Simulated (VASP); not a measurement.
# Cd in VASP: notebook

Cd is run at these levels: PBE; tasks: single point.

Everything below comes from runs of VASP 6.6.1. Logs are shortened: lines on timing, memory, paths and dates and some standing lists are left out, and cuts for length are marked.

### 1 The cell of the first run

The cell holds a sheet with vacuum, 1 atom: a = 2.738 Å, b = 3.285 Å, c = 23.800 Å, α = 90.00°, β = 90.00°, γ = 90.00°.

The cell was generated, and may not be a known phase.

### 2 Single point, PBE

INCAR

```
SYSTEM = Cd
  ALGO = Normal
  DIPOL = 0.5 0.5 0.294
  EDIFF = 1E-6
  ENCUT = 400
  GGA = PE
  GGA_COMPAT = .FALSE.
  IDIPOL = 3
  ISIF = 2
  ISMEAR = 0
  LASPH = .TRUE.
  LCHARG = .TRUE.
  LDIPOL = .TRUE.
  LELF = .TRUE.
  LREAL = .FALSE.
  LVACPOTAV = .TRUE.
  LVHAR = .TRUE.
  LWAVE = .FALSE.
  NBANDS = 12
  NELM = 120
  NELMDL = -8
  PREC = Accurate
  SIGMA = 0.1
```

KPOINTS

```
k-points
0
G
  6 6 1
  0 0 0
```

POSCAR

```
Cd
1.0
    2.7382625052      0.0000000000      0.0000000000
    0.0000000000      3.2852922406      0.0000000000
    0.0000000000      0.0000000000     23.8000000000
Cd
1
Direct
    0.0000000000      0.0000000000      0.2941176471
```

Potentials or basis: VASP PAW PBE potentials, release 64 (Cd).

The run is started by

```sh
$ cat potpaw_PBE.64/Cd/POTCAR > POTCAR
$ mpirun -np 1 vasp_std > vasp.out
```

OUTCAR:

```text
SYSTEM = Cd
   EDIFF = 1E-6
   ENCUT = 400
   GGA = PE
   ISIF = 2
   ISMEAR = 0
   LASPH = .TRUE.
   LREAL = .FALSE.
   NELM = 120
   NELMDL = -8
   PREC = Accurate

 ion  position               nearest neighbor table
   1  0.000  0.000  0.294-

  LATTYP: Found a simple orthorhombic cell.
 ALAT       =     2.7382625052
 B/A-ratio  =     1.1997725691
 C/A-ratio  =     8.6916429505

  Lattice vectors:

 A1 = (   2.7382625052,   0.0000000000,   0.0000000000)
 A2 = (   0.0000000000,   3.2852922406,   0.0000000000)
 A3 = (   0.0000000000,   0.0000000000,  23.8000000000)

Analysis of symmetry for initial positions (statically):
=====================================================================
 Subroutine PRICEL returns:
 Original cell was already a primitive cell.

 Routine SETGRP: Setting up the symmetry group for a
 simple orthorhombic supercell.

 Subroutine GETGRP returns: Found  8 space group operations
 (whereof  4 operations were pure point group operations)
 out of a pool of  8 trial point group operations.

The static configuration has the point symmetry C_2v.
 The point group associated with its full space group is D_2h.

Analysis of symmetry for dynamics (positions and initial velocities):
=====================================================================
 Subroutine PRICEL returns:
 Original cell was already a primitive cell.

 Routine SETGRP: Setting up the symmetry group for a
 simple orthorhombic supercell.

 Subroutine GETGRP returns: Found  8 space group operations
 (whereof  4 operations were pure point group operations)
 out of a pool of  8 trial point group operations.

The dynamic configuration has the point symmetry C_2v.
 The point group associated with its full space group is D_2h.

 Subroutine INISYM returns: Found  8 space group operations
 (whereof  4 operations are pure point group operations),
 and found     1 'primitive' translations

----------------------------------------------------------------------------------------

                                     Primitive cell

  volume of cell :     214.1046

  direct lattice vectors                    reciprocal lattice vectors
     2.738262505  0.000000000  0.000000000     0.365195082  0.000000000  0.000000000
     0.000000000  3.285292241  0.000000000     0.000000000  0.304386924  0.000000000
     0.000000000  0.000000000 23.800000000     0.000000000  0.000000000  0.042016807

  length of vectors
     2.738262505  3.285292241 23.800000000     0.365195082  0.304386924  0.042016807

  position of ions in fractional coordinates (direct lattice)
     0.000000000  0.000000000  0.294117647

  ion indices of the primitive-cell ions
   primitive index   ion index
                 1           1

----------------------------------------------------------------------------------------

 KPOINTS: k-points

Automatic generation of k-mesh.
 Grid dimensions read from file:
 generate k-points for:    6    6    1

 Generating k-lattice:

  Cartesian coordinates                     Fractional coordinates (reciprocal lattice)
     0.060865847  0.000000000  0.000000000     0.166666667  0.000000000  0.000000000
     0.000000000  0.050731154  0.000000000     0.000000000  0.166666667  0.000000000
     0.000000000  0.000000000  0.042016807     0.000000000  0.000000000  1.000000000

  Length of vectors
     0.060865847  0.050731154  0.042016807

  Shift w.r.t. Gamma in fractional coordinates (k-lattice)
     0.000000000  0.000000000  0.000000000

 Subroutine IBZKPT returns following result:
 ===========================================

 Found     16 irreducible k-points:

 Following reciprocal coordinates:
            Coordinates               Weight
  0.000000  0.000000  0.000000      1.000000
  0.166667  0.000000  0.000000      2.000000
  0.333333  0.000000  0.000000      2.000000
  0.500000  0.000000  0.000000      1.000000
  0.000000  0.166667  0.000000      2.000000
  0.166667  0.166667  0.000000      4.000000
[... 8 lines left out ...]
  0.333333  0.500000  0.000000      2.000000
  0.500000  0.500000  0.000000      1.000000
   k-points           NKPTS =     16   k-points in BZ     NKDIM =     16   number of bands    NBANDS=     12
   number of dos      NEDOS =    301   number of ions     NIONS =      1
   total plane-waves  NPLWV =  69120
   dimension x,y,z NGX =    18 NGY =   24 NGZ =  160
   dimension x,y,z NGXF=    36 NGYF=   48 NGZF=  320
   ions per type =               1
   NGX,Y,Z   is equivalent  to a cutoff of  10.93, 12.14, 11.18 a.u.
   NGXF,Y,Z  is equivalent  to a cutoff of  21.86, 24.29, 22.35 a.u.
 SYSTEM =  Cd
   PREC   = accura    normal or accurate (medium, high low for compatibility)
   ISTART =      0    job   : 0-new  1-cont  2-samecut
   ICHARG =      2    charge: 1-file 2-atom 10-const
   ISPIN  =      1    spin polarized calculation?
   LNONCOLLINEAR =      F non collinear calculations
   LSORBIT =      F    spin-orbit coupling
   LASPH  =      T    aspherical Exc in radial PAW
   ENCUT  =  400.0 eV  29.40 Ry    5.42 a.u.   4.47  5.36 38.81*2*pi/ulx,y,z
   NELM   =    120;   NELMIN=  2; NELMDL= -8     # of ELM steps
   EDIFF  = 0.1E-05   stopping-criterion for ELM
   LREAL  =      F    real-space projection
[... 7 lines left out ...]
   TEBEG  =    0.0;   TEEND  =   0.0 temperature during run
   PSTRESS=    0.0 pullay stress
   NELECT =      12.0000    total number of electrons
   NUPDOWN=      -1.0000    fix difference up-down
   EMIN   =  10.00;   EMAX   =-10.00  energy-range for DOS
   EFERMI =   0.00;   METHOD = LEGACY
   ISMEAR =     0;   SIGMA  =   0.10  broadening in eV -4-tet -1-fermi 0-gaus
   EFERMI_NEDOS =   21; number of points for ismear=-14 and -15
   IALGO  =     38    algorithm
   IMIX   =      4    mixing-type and parameters
     AMIX     =   0.40;   BMIX     =  1.00
     AMIX_MAG =   1.60;   BMIX_MAG =  1.00
  volume/ion in A,a.u.               =     214.10      1444.85
  Fermi-wavevector in a.u.,A,eV,Ry     =   0.626508  1.183928  5.340452  0.392512
  Thomas-Fermi vector in A             =   1.687785
   LORBIT       =      0    0 simple, 1 ext, 2 COOP (PROOUT), +10 PAW based schemes
   GGA     = PE    functional components
   LHFCALC =     F    Hartree Fock is set to
   AEXX    =    0.0000 exact exchange contribution
   IVDW    =     0    specifies the selected vdW correction
   LEPSILON=     F    determine dielectric tensor
   LRPA    =     F    only Hartree local field effects (RPA)
 non-spin polarized calculation
 Gauss-broadening in eV      SIGMA  =   0.10
  energy-cutoff  :      400.00
  volume of cell :      214.10
 maximum number of plane-waves:      3929
 NGX is ok and might be reduce to    18

 dipolmoment           0.000000      0.000000     -0.000001 electrons x Angstroem

 number of electron      12.0000008 magnetization

 dipolmoment           0.000000      0.000000      0.000000 electrons x Angstroem

 Free energy of the ion-electron system (eV)
  ---------------------------------------------------
  ext. energy  EPLUGINS =         0.00000000
  ---------------------------------------------------
  free energy    TOTEN  =        -0.26681416 eV

  energy without entropy =       -0.26227953  energy(sigma->0) =       -0.26454685

 E-fermi :  -2.6707     XC(G=0):  -1.8413

 val. band max:       -2.9940017475   @ k =   0.1667   0.5000   0.0000
 cond. band min:      -2.6506683692   @ k =   0.5000   0.1667   0.0000
 fundamental gap:      0.3433333783
 Fermi energy:        -2.6707482693

 k-point     1 :       0.0000    0.0000    0.0000
  band No.  band energies     occupation
      1     -12.6033      2.00000
      2     -11.8202      2.00000
      3     -11.3864      2.00000
      4     -11.0457      2.00000
      5     -10.9015      2.00000
      6      -8.4084      2.00000
      7      -3.0130      2.00000
      8       0.1275      0.00000
      9       0.6387      0.00000
     10       0.7804      0.00000
     11       1.6255      0.00000
     12       1.8803      0.00000

 k-point     2 :       0.1667    0.0000    0.0000
  band No.  band energies     occupation
      1     -12.1627      2.00000
      2     -11.7604      2.00000
      3     -11.3581      2.00000
      4     -11.3078      2.00000
      5     -11.1169      2.00000
      6      -7.8951      2.00000
      7      -2.3261      0.00000
      8       0.6738      0.00000
      9       1.2052      0.00000
     10       1.3347      0.00000
     11       2.1940      0.00000
     12       2.4286      0.00000

 k-point     3 :       0.3333    0.0000    0.0000
  band No.  band energies     occupation
      1     -11.7768      2.00000
      2     -11.6965      2.00000
      3     -11.5198      2.00000
      4     -11.3011      2.00000
      5     -11.2601      2.00000
      6      -6.1168      2.00000
      7      -0.4715      0.00000
      8       1.7480      0.00000
      9       2.3432      0.00000
     10       2.8863      0.00000
     11       3.0024      0.00000
     12       3.8727      0.00000
[... 166 lines left out ...]
 k-point    15 :       0.3333    0.5000    0.0000
  band No.  band energies     occupation
      1     -11.8648      2.00000
      2     -11.7268      2.00000
      3     -11.5421      2.00000
      4     -11.3192      2.00000
      5     -10.9903      2.00000
      6      -3.1726      2.00000
      7      -1.0742      0.00000
      8       2.3158      0.00000
      9       4.2641      0.00000
     10       4.7685      0.00000
     11       5.7634      0.00000
     12       5.8145      0.00000

 k-point    16 :       0.5000    0.5000    0.0000
  band No.  band energies     occupation
      1     -12.0953      2.00000
      2     -11.9340      2.00000
      3     -11.4966      2.00000
      4     -11.2454      2.00000
      5     -10.5279      2.00000
      6      -0.7699      0.00000
      7       0.6638      0.00000
      8       0.9520      0.00000
      9       4.1591      0.00000
     10       4.3257      0.00000
     11       6.6771      0.00000
     12       6.7411      0.00000

------------------------ aborting loop because EDIFF is reached ----------------------------------------

  FORCE on cell =-STRESS in cart. coord.  units (eV):
  Direction    XX          YY          ZZ          XY          YZ          ZX
  --------------------------------------------------------------------------------------
  -------------------------------------------------------------------------------------
  Total       -0.0305572     -0.1634526     -0.1240255      0.0000000      0.0000000      0.0000000
  in kB       -0.2286640     -1.2231402     -0.9281014      0.0000000      0.0000000      0.0000000
  external PRESSURE =      -0.7933019 kB  Pullay stress =       0.0000000 kB

 VOLUME and BASIS-vectors are now :
 -----------------------------------------------------------------------------
  energy-cutoff  :      400.00
  volume of cell :      214.10
      direct lattice vectors                 reciprocal lattice vectors
     2.738262505  0.000000000  0.000000000     0.365195082  0.000000000  0.000000000
     0.000000000  3.285292241  0.000000000     0.000000000  0.304386924  0.000000000
     0.000000000  0.000000000 23.800000000     0.000000000  0.000000000  0.042016807

 POSITION                                       TOTAL-FORCE (eV/Angst)
 -----------------------------------------------------------------------------------
      0.00000      0.00000      7.00000         0.000000      0.000000     -0.000000
 -----------------------------------------------------------------------------------
    total drift:                                0.000000     -0.000000     -0.000056

  FREE ENERGIE OF THE ION-ELECTRON SYSTEM (eV)
  ---------------------------------------------------
  free  energy   TOTEN  =        -0.2668141633 eV

  energy  without entropy=       -0.2622795284  energy(sigma->0) =       -0.26454685

 vacuum level on the upper side and lower side of the slab         0.654         0.654
```

It took 99 s on 1 thread of Intel Xeon 8481C, shared host; peak memory 0.24 GiB.

Results:

```
Free energy            : -0.2668 eV
Band gap on the k mesh : zero (bands 6 and 7 overlap by 2.99 eV)
```

Levels at points of the mesh, in eV from the Fermi level:
```
           k point  band 3  band 4  band 5  band 6  band 7  band 8  band 9  band 10
(0.00, 0.00, 0.00)   -8.72   -8.37   -8.23   -5.74   -0.34    2.80    3.31     3.45
(0.50, 0.00, 0.00)   -8.97   -8.60   -8.20   -0.43    0.19    4.27    6.24     7.68
(0.00, 0.50, 0.00)   -8.66   -8.37   -8.36   -2.52   -1.08    2.34    4.89     6.23
(0.50, 0.50, 0.00)   -8.83   -8.57   -7.86    1.90    3.33    3.62    6.83     7.00
```

Caveat: the k points lie up to 0.38 Å⁻¹ apart, too coarse for converged energies and pressures of a metal.

### 3 Single point, PBE

This run uses another cell than the first one.

INCAR

```
SYSTEM = Cd
PREC = Accurate
ENCUT = 400
EDIFF = 1E-6
ISMEAR = 0
SIGMA = 0.1
LREAL = .False.
LASPH = .True.
NELM = 120
ALGO = Normal
ISIF = 2
LWAVE = .False.
LCHARG = .True.
LDIPOL = .True.
IDIPOL = 3
DIPOL = 0.5 0.5 0.294
GGA = PE
LELF = .True.
LVHAR = .True.
LVACPOTAV = .True.
NBANDS = 12
GGA_COMPAT = .False.
NELMDL = -8
```

KPOINTS

```
Automatic mesh
0
Gamma
  6 6 1
  0 0 0
```

POSCAR

```
Cd
1.0
    2.7555347602      0.0000000000      0.0000000000
    0.0000000000      3.5026680284      0.0000000000
    0.0000000000      0.0000000000     23.8000000000
Cd
1
Direct
    0.0000000000      0.0000000000      0.2941176471
```

Potentials or basis: VASP PAW PBE potentials, release 64 (Cd).

The run is started by

```sh
$ cat potpaw_PBE.64/Cd/POTCAR > POTCAR
$ mpirun -np 1 vasp_std > vasp.out
```

It took 27 s on 1 thread of Intel Xeon 8481C, shared host; peak memory 0.24 GiB.

The run converged. Its results:

| Property | Result |
| --- | --- |
| Free energy | -0.2471 eV |
| Band gap on the k mesh | zero (bands 6 and 7 overlap by 2.53 eV) |

Levels at points of the mesh, in eV from the Fermi level:
```
           k point  band 3  band 4  band 5  band 6  band 7  band 8  band 9  band 10
(0.00, 0.00, 0.00)   -8.87   -8.50   -8.39   -5.57   -0.27    2.74    3.24     3.39
(0.50, 0.00, 0.00)   -8.97   -8.76   -8.28   -0.34    0.21    4.29    6.17     7.56
(0.00, 0.50, 0.00)   -8.83   -8.49   -8.47   -3.08   -1.05    1.93    4.51     5.73
(0.50, 0.50, 0.00)   -8.89   -8.73   -8.06    1.48    2.93    3.34    6.46     6.50
```

Caveat: the k points lie up to 0.38 Å⁻¹ apart, too coarse for converged energies and pressures of a metal.

The gap in the log of VASP goes by the Fermi energy; the results here count the filled bands.